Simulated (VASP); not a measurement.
# Ge (Fd-3m) in VASP: further runs

The runs below take Ge through relaxation of cell and atoms, single point, with PBE.

Everything below comes from runs of VASP 6.6.1. Logs are shortened: lines on timing, memory, paths and dates and some standing lists are left out, and cuts for length are marked.

## (1) The cell of the first run

Symmetry: Fd-3m, No. 227, cubic system. Conventional cell: a = 5.658 Å, b = 5.658 Å, c = 5.658 Å, α = 90.00°, β = 90.00°, γ = 90.00°. Within 3.2 Å of Ge (site symmetry -43m) lie 4 Ge at 2.45 Å.

## (2) Relaxation of cell and atoms, PBE, target pressure 4 GPa, at which the enthalpy is minimised

Contents of INCAR:

```
  ALGO = Normal
  EDIFF = 1E-7
  EDIFFG = -0.01
  ENCUT = 500
  GGA = PE
  GGA_COMPAT = F
  IBRION = 2
  ISIF = 3
  ISMEAR = 0
  LASPH = T
  LCHARG = F
  LREAL = F
  LWAVE = F
  NELM = 120
  NELMIN = 4
  NSW = 80
  PREC = Accurate
  PSTRESS = 40.0
  SIGMA = 0.01
```

Contents of KPOINTS:

```
k-points
0
Gamma
  6 6 6
```

Contents of POSCAR:

```
Ge
1.0
    0.0000000000      2.8289100000      2.8289100000
    2.8289100000      0.0000000000      2.8289100000
    2.8289100000      2.8289100000      0.0000000000
Ge
2
Direct
    0.0000000000      0.0000000000      0.0000000000
    0.2500000000      0.2500000000      0.2500000000
```

Potentials or basis: VASP PAW PBE potentials, release 64 (Ge_d).

The run is started by

```console
$ cat potpaw_PBE.64/Ge_d/POTCAR > POTCAR
$ mpirun -np 1 vasp_std > vasp.out
```

OUTCAR:

```text
EDIFF = 1E-7
   EDIFFG = -0.01
   ENCUT = 500
   GGA = PE
   IBRION = 2
   ISIF = 3
   ISMEAR = 0
   LASPH = T
   LREAL = F
   NELM = 120
   NELMIN = 4
   NSW = 80
   PREC = Accurate
   PSTRESS = 40.0

 ion  position               nearest neighbor table
   1  0.000  0.000  0.000-   2 2.45   2 2.45   2 2.45   2 2.45
   2  0.250  0.250  0.250-   1 2.45   1 2.45   1 2.45   1 2.45

  LATTYP: Found a face centered cubic cell.
 ALAT       =     5.6578200000

  Lattice vectors:

 A1 = (   0.0000000000,   2.8289100000,   2.8289100000)
 A2 = (   2.8289100000,   0.0000000000,   2.8289100000)
 A3 = (   2.8289100000,   2.8289100000,   0.0000000000)

Analysis of symmetry for initial positions (statically):
=====================================================================
 Subroutine PRICEL returns:
 Original cell was already a primitive cell.

 Routine SETGRP: Setting up the symmetry group for a
 face centered cubic supercell.

 Subroutine GETGRP returns: Found 48 space group operations
 (whereof 24 operations were pure point group operations)
 out of a pool of 48 trial point group operations.

The static configuration has the point symmetry T_d .
 The point group associated with its full space group is O_h .

Analysis of symmetry for dynamics (positions and initial velocities):
=====================================================================
 Subroutine PRICEL returns:
 Original cell was already a primitive cell.

 Routine SETGRP: Setting up the symmetry group for a
 face centered cubic supercell.

 Subroutine GETGRP returns: Found 48 space group operations
 (whereof 24 operations were pure point group operations)
 out of a pool of 48 trial point group operations.

The dynamic configuration has the point symmetry T_d .
 The point group associated with its full space group is O_h .

 Subroutine INISYM returns: Found 48 space group operations
 (whereof 24 operations are pure point group operations),
 and found     1 'primitive' translations

----------------------------------------------------------------------------------------

                                     Primitive cell

  volume of cell :      45.2780

  direct lattice vectors                    reciprocal lattice vectors
     0.000000000  2.828910000  2.828910000    -0.176746521  0.176746521  0.176746521
     2.828910000  0.000000000  2.828910000     0.176746521 -0.176746521  0.176746521
     2.828910000  2.828910000  0.000000000     0.176746521  0.176746521 -0.176746521

  length of vectors
     4.000682889  4.000682889  4.000682889     0.306133954  0.306133954  0.306133954

  position of ions in fractional coordinates (direct lattice)
     0.000000000  0.000000000  0.000000000
     0.250000000  0.250000000  0.250000000

  ion indices of the primitive-cell ions
   primitive index   ion index
                 1           1
                 2           2

----------------------------------------------------------------------------------------

 KPOINTS: k-points

Automatic generation of k-mesh.
 Grid dimensions read from file:
 generate k-points for:    6    6    6

 Generating k-lattice:

  Cartesian coordinates                     Fractional coordinates (reciprocal lattice)
    -0.029457753  0.029457753  0.029457753     0.166666667  0.000000000  0.000000000
     0.029457753 -0.029457753  0.029457753     0.000000000  0.166666667  0.000000000
     0.029457753  0.029457753 -0.029457753     0.000000000  0.000000000  0.166666667

  Length of vectors
     0.051022326  0.051022326  0.051022326

  Shift w.r.t. Gamma in fractional coordinates (k-lattice)
     0.000000000  0.000000000  0.000000000

 Subroutine IBZKPT returns following result:
 ===========================================

 Found     16 irreducible k-points:

 Following reciprocal coordinates:
            Coordinates               Weight
  0.000000  0.000000  0.000000      1.000000
  0.166667  0.000000  0.000000      8.000000
  0.333333  0.000000  0.000000      8.000000
  0.500000  0.000000  0.000000      4.000000
  0.166667  0.166667  0.000000      6.000000
  0.333333  0.166667  0.000000     24.000000
[... 8 lines left out ...]
 -0.333333  0.333333  0.166667     24.000000
 -0.333333  0.500000  0.166667     12.000000
   k-points           NKPTS =     16   k-points in BZ     NKDIM =     16   number of bands    NBANDS=     18
   number of dos      NEDOS =    301   number of ions     NIONS =      2
   total plane-waves  NPLWV =  27000
   dimension x,y,z NGX =    30 NGY =   30 NGZ =   30
   dimension x,y,z NGXF=    60 NGYF=   60 NGZF=   60
   ions per type =               2
   NGX,Y,Z   is equivalent  to a cutoff of  12.47, 12.47, 12.47 a.u.
   NGXF,Y,Z  is equivalent  to a cutoff of  24.93, 24.93, 24.93 a.u.
 SYSTEM =  unknown system
   PREC   = accura    normal or accurate (medium, high low for compatibility)
   ISTART =      0    job   : 0-new  1-cont  2-samecut
   ICHARG =      2    charge: 1-file 2-atom 10-const
   ISPIN  =      1    spin polarized calculation?
   LNONCOLLINEAR =      F non collinear calculations
   LSORBIT =      F    spin-orbit coupling
   LASPH  =      T    aspherical Exc in radial PAW
   ENCUT  =  500.0 eV  36.75 Ry    6.06 a.u.   7.29  7.29  7.29*2*pi/ulx,y,z
   NELM   =    120;   NELMIN=  4; NELMDL= -5     # of ELM steps
   EDIFF  = 0.1E-06   stopping-criterion for ELM
   LREAL  =      F    real-space projection
   EDIFFG = -.1E-01   stopping-criterion for IOM
   NSW    =     80    number of steps for IOM
   IBRION =      2    ionic relax: 0-MD 1-quasi-New 2-CG
   NFREE  =      1    steps in history (QN), initial steepest desc. (CG)
   ISIF   =      3    stress and relaxation
   ISYM   =      2    0-nonsym 1-usesym 2-fastsym
   POTIM  = 0.5000    time-step for ionic-motion
   TEBEG  =    0.0;   TEEND  =   0.0 temperature during run
   PSTRESS=   40.0 pullay stress
   NELECT =      28.0000    total number of electrons
   NUPDOWN=      -1.0000    fix difference up-down
   EMIN   =  10.00;   EMAX   =-10.00  energy-range for DOS
   EFERMI =   0.00;   METHOD = LEGACY
   ISMEAR =     0;   SIGMA  =   0.01  broadening in eV -4-tet -1-fermi 0-gaus
   EFERMI_NEDOS =   21; number of points for ismear=-14 and -15
   IALGO  =     38    algorithm
   IMIX   =      4    mixing-type and parameters
     AMIX     =   0.40;   BMIX     =  1.00
     AMIX_MAG =   1.60;   BMIX_MAG =  1.00
  volume/ion in A,a.u.               =      22.64       152.78
  Fermi-wavevector in a.u.,A,eV,Ry     =   1.394756  2.635708 26.468033  1.945346
  Thomas-Fermi vector in A             =   2.518275
   LORBIT       =      0    0 simple, 1 ext, 2 COOP (PROOUT), +10 PAW based schemes
   GGA     = PE    functional components
   LHFCALC =     F    Hartree Fock is set to
   AEXX    =    0.0000 exact exchange contribution
   IVDW    =     0    specifies the selected vdW correction
   LEPSILON=     F    determine dielectric tensor
   LRPA    =     F    only Hartree local field effects (RPA)
 conjugate gradient relaxation of ions
 non-spin polarized calculation
 Gauss-broadening in eV      SIGMA  =   0.01
  energy-cutoff  :      500.00
  volume of cell :       45.28
 maximum number of plane-waves:      1167
 NGX is ok and might be reduce to    30

--------------------------------------- Ionic step        1  -------------------------------------------

 number of electron      28.0000022 magnetization

 Free energy of the ion-electron system (eV)
  ---------------------------------------------------
  ext. energy  EPLUGINS =         0.00000000
  ---------------------------------------------------
  free energy    TOTEN  =        -8.96437458 eV

  energy without entropy =       -8.96437061  energy(sigma->0) =       -8.96437259

------------------------ aborting loop because EDIFF is reached ----------------------------------------

  FORCE on cell =-STRESS in cart. coord.  units (eV):
  Direction    XX          YY          ZZ          XY          YZ          ZX
  --------------------------------------------------------------------------------------
  -------------------------------------------------------------------------------------
  Total        0.9372557      0.9372557      0.9372557     -0.0000000      0.0000000     -0.0000000
  in kB       33.1650974     33.1650974     33.1650974     -0.0000000      0.0000000     -0.0000000
  external PRESSURE =      -6.8349026 kB  Pullay stress =      40.0000000 kB

 VOLUME and BASIS-vectors are now :
 -----------------------------------------------------------------------------
  energy-cutoff  :      500.00
  volume of cell :       45.28
      direct lattice vectors                 reciprocal lattice vectors
     0.000000000  2.828910000  2.828910000    -0.176746521  0.176746521  0.176746521
     2.828910000  0.000000000  2.828910000     0.176746521 -0.176746521  0.176746521
     2.828910000  2.828910000  0.000000000     0.176746521  0.176746521 -0.176746521
[... 46 lines left out ...]
  FREE ENERGIE OF THE ION-ELECTRON SYSTEM (eV)
  ---------------------------------------------------
  free  energy   TOTEN  =        -8.9489834226 eV

  energy  without entropy=       -8.9489834226  energy(sigma->0) =       -8.94898342

  enthalpy is  TOTEN    =        -7.8342982319 eV   P V=        1.1146851907

--------------------------------------- Ionic step        3  -------------------------------------------

 number of electron      28.0000028 magnetization

 Free energy of the ion-electron system (eV)
  ---------------------------------------------------
  ext. energy  EPLUGINS =         0.00000000
  ---------------------------------------------------
  free energy    TOTEN  =        -8.95620252 eV

  energy without entropy =       -8.95620252  energy(sigma->0) =       -8.95620252

 E-fermi :   5.1223     XC(G=0):  -9.9550

 val. band max:        5.0790634936   @ k =   0.0000   0.0000   0.0000
 cond. band min:       5.1869475929   @ k =   0.0000   0.0000   0.0000
 fundamental gap:      0.1078840993
 Fermi energy:         5.1222978689

 k-point     1 :       0.0000    0.0000    0.0000
  band No.  band energies     occupation
      1     -19.7475      2.00000
      2     -19.7475      2.00000
      3     -19.7475      2.00000
      4     -19.7109      2.00000
      5     -19.7109      2.00000
      6     -19.4960      2.00000
[... 10 lines left out ...]
     17       7.6332      0.00000
     18       7.6332      0.00000
[... 335 lines left out ...]
 POSITION                                       TOTAL-FORCE (eV/Angst)
 -----------------------------------------------------------------------------------
      0.00000      0.00000      0.00000        -0.000000     -0.000000     -0.000000
      1.41073      1.41073      1.41073         0.000000      0.000000      0.000000
 -----------------------------------------------------------------------------------
    total drift:                                0.000000      0.000000      0.000000

  FREE ENERGIE OF THE ION-ELECTRON SYSTEM (eV)
  ---------------------------------------------------
  free  energy   TOTEN  =        -8.9562025192 eV

  energy  without entropy=       -8.9562025192  energy(sigma->0) =       -8.95620252

  enthalpy is  TOTEN    =        -7.8346965161 eV   P V=        1.1215060031

 reached required accuracy - stopping structural energy minimisation
```

Wall time 33 s (1 thread of Intel Xeon 8481C, shared host); peak memory 0.17 GiB.

Results:

```
Free energy                                                : -8.9562 eV
Relaxed volume                                             : 22.46 Å³/atom
Relaxed cell                                               : a = 3.990 Å, b = 3.990 Å, c = 3.990 Å, α = 60.00°, β = 60.00°, γ = 60.00°
Space group after relaxing (to 0.1 Å)                      : Fd-3m (No. 227)
Energy change on relaxing (the run minimises the enthalpy) : +4.1 meV/atom
Ionic steps                                                : 3
Pressure after relaxing                                    : 4.0 GPa
Band gap on the k mesh                                     : 0.11 eV
```

Step by step:
```tsv
step	energy change (eV)	largest force (eV/Å)	pressure (GPa)	volume (Å³)
1	0.0000	0.0000	3.32	45.28
2	0.0154	0.0000	4.48	44.65
3	0.0082	0.0000	3.97	44.92
```

Final structure:
```yaml
crystal:
  lattice:
    - [0.00000, 2.82146, 2.82146]
    - [2.82146, 0.00000, 2.82146]
    - [2.82146, 2.82146, 0.00000]
  atoms:
    - { symbol: Ge, position: [0.00000, 0.00000, 0.00000] }
    - { symbol: Ge, position: [0.25000, 0.25000, 0.25000] }
```

Levels at points of the mesh, in eV from the valence-band top:
| k point | band 12 | band 13 | band 14 | band 15 | band 16 | band 17 |
| --- | --- | --- | --- | --- | --- | --- |
| (0.00, 0.00, 0.00) | 0.00 | 0.00 | 0.00 | 0.11 | 2.55 | 2.55 |
| (0.50, 0.00, 0.00) | -7.63 | -1.42 | -1.42 | 0.21 | 3.75 | 3.75 |
| (0.50, 0.50, 0.00) | -8.92 | -3.10 | -3.10 | 0.74 | 0.74 | 9.58 |

Caveat: the cell is relaxed towards a set pressure, so the run minimises the enthalpy, not the energy. A k mesh can miss the band edges.

## (3) Single point, PBE

This run uses another cell than the first one, of 21.96 Å³/atom.

Contents of INCAR:

```
ALGO = Normal
EDIFF = 1E-6
ENCUT = 500
GGA = PE
GGA_COMPAT = False
ISIF = 2
ISMEAR = 0
LASPH = True
LCHARG = False
LREAL = False
LWAVE = False
NBANDS = 21
NELM = 120
PREC = Accurate
SIGMA = 0.01
```

KPOINTS is that of step 2.

Contents of POSCAR:

```
Ge
1.0
    0.0000000000      2.8002453546      2.8002453546
    2.8002453546      0.0000000000      2.8002453546
    2.8002453546      2.8002453546      0.0000000000
Ge
2
Direct
    0.0000000000      0.0000000000      0.0000000000
    0.2500000000      0.2500000000      0.2500000000
```

Potentials or basis: VASP PAW PBE potentials, release 64 (Ge_d).

The run is started by

```console
$ cat potpaw_PBE.64/Ge_d/POTCAR > POTCAR
$ mpirun -np 1 vasp_std > vasp.out
```

Run time: 9.4 s. Hardware: 1 thread of Intel Xeon 8481C, shared host; peak memory 0.16 GiB.

The run converged. Its results:

```yaml
Free_energy: -8.9245 eV
Pressure: 5.8 GPa
Band_gap_on_the_k_mesh: 0.28 eV (least direct gap 0.32 eV)
```

Levels at points of the mesh, in eV from the valence-band top:
| k point | band 11 | band 12 | band 13 | band 14 | band 15 | band 16 | band 17 | band 18 |
| --- | --- | --- | --- | --- | --- | --- | --- | --- |
| (0.00, 0.00, 0.00) | -13.01 | 0.00 | 0.00 | 0.00 | 0.32 | 2.56 | 2.56 | 2.56 |
| (0.50, 0.00, 0.00) | -10.84 | -7.74 | -1.45 | -1.45 | 0.28 | 3.76 | 3.76 | 7.15 |
| (0.50, 0.50, 0.00) | -9.00 | -9.00 | -3.18 | -3.18 | 0.71 | 0.71 | 9.77 | 9.77 |

Caveat: the cell stands under pressure. A k mesh can miss the band edges.
